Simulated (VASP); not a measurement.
Crystal: Mg3Cd2Te3.

```
CELL_PARAMETERS angstrom
5.00071 0.00000 0.00000
-2.50036 4.33075 0.00000
0.00000 0.00000 9.55887
ATOMIC_POSITIONS crystal
Mg 0.00000 0.00000 0.50000
Mg 0.00000 0.00000 0.79349
Mg 0.00000 0.00000 0.20651
Cd 0.33333 0.66667 0.00000
Cd 0.66667 0.33333 0.00000
Te 0.50000 0.00000 0.50000
Te 0.00000 0.50000 0.50000
Te 0.50000 0.50000 0.50000
```

The cell was generated, and may not be a known phase.

```yaml
Program: VASP 6.6.1
Task: relaxation of cell and atoms
Functional: PBE
Potentials_or_basis: VASP PAW PBE potentials, release 64 (Mg, Cd, Te)
Cutoff: 600 eV
k_mesh: 4 × 4 × 2
Occupations: gaussian, width 0.2 eV
Spin: no spin polarisation
```

At the start: pressure 33.4 GPa; volume 25.88 Å³/atom.

Problem. How do energy, volume and symmetry change on relaxing?

Solution. Over 18 steps the energy falls by 1330.1 meV/atom and the volume is 35.71 Å³/atom (+38.0 %); space group P6/mmm (No. 191, to 0.1 Å) before and after.

Step by step:
| step | energy change (eV) | largest force (eV/Å) | pressure (GPa) | volume (Å³) |
| --- | --- | --- | --- | --- |
| 1 | 0.0000 | 0.9880 | 33.43 | 207.01 |
| 2 | -8.8994 | 0.5310 | -2.87 | 400.51 |
| 3 | -10.1332 | 0.7167 | 0.69 | 305.02 |
| 4 | -10.1700 | 0.6766 | -0.61 | 323.29 |
| 5 | -10.1806 | 0.6911 | -0.23 | 317.38 |
| 6 | -10.1789 | 0.6967 | -0.05 | 314.94 |
| 7 | -10.2273 | 0.6732 | -0.09 | 313.13 |
| 8 | -10.3690 | 0.5918 | -0.17 | 307.69 |
| 9 | -10.5936 | 0.2119 | -0.22 | 296.83 |
| 10 | -9.5073 | 4.4697 | 1.35 | 275.16 |
| 11 | -10.6005 | 0.2256 | -0.17 | 295.38 |
| 12 | -10.5365 | 0.9303 | 0.19 | 285.26 |
| 13 | -10.6242 | 0.0440 | -0.13 | 292.67 |
| 14 | -10.6283 | 0.1137 | -0.08 | 290.98 |
| 15 | -10.6282 | 0.0656 | -0.10 | 291.46 |
| 16 | -10.6401 | 0.0890 | -0.07 | 288.03 |
| 17 | -10.6401 | 0.0904 | -0.06 | 287.80 |
| 18 | -10.6411 | 0.0052 | 0.09 | 285.65 |

Final structure:
```
CELL_PARAMETERS angstrom
6.17335 0.00000 0.00000
-3.08667 5.34627 0.00000
0.00000 0.00000 8.65501
ATOMIC_POSITIONS crystal
Mg 0.00000 0.00000 0.50000
Mg 0.00000 0.00000 0.83391
Mg 0.00000 0.00000 0.16609
Cd 0.33333 0.66667 0.00000
Cd 0.66667 0.33333 0.00000
Te 0.50000 0.00000 0.50000
Te 0.00000 0.50000 0.50000
Te 0.50000 0.50000 0.50000
```

Caveat: the k points lie up to 0.36 Å⁻¹ apart in the final cell, too coarse for converged energies and pressures of a metal; the volume moved by over 15 % at a fixed basis, so the end points are rough.

Time and hardware: the PBE cell relaxation behind this (8 atoms in its input) took 11 min of wall time on one MPI rank of Intel Xeon Platinum 8559C (Emerald Rapids). Command: `mpirun -np 1 vasp_std > vasp.out`. The host was shared, so the time is rough.
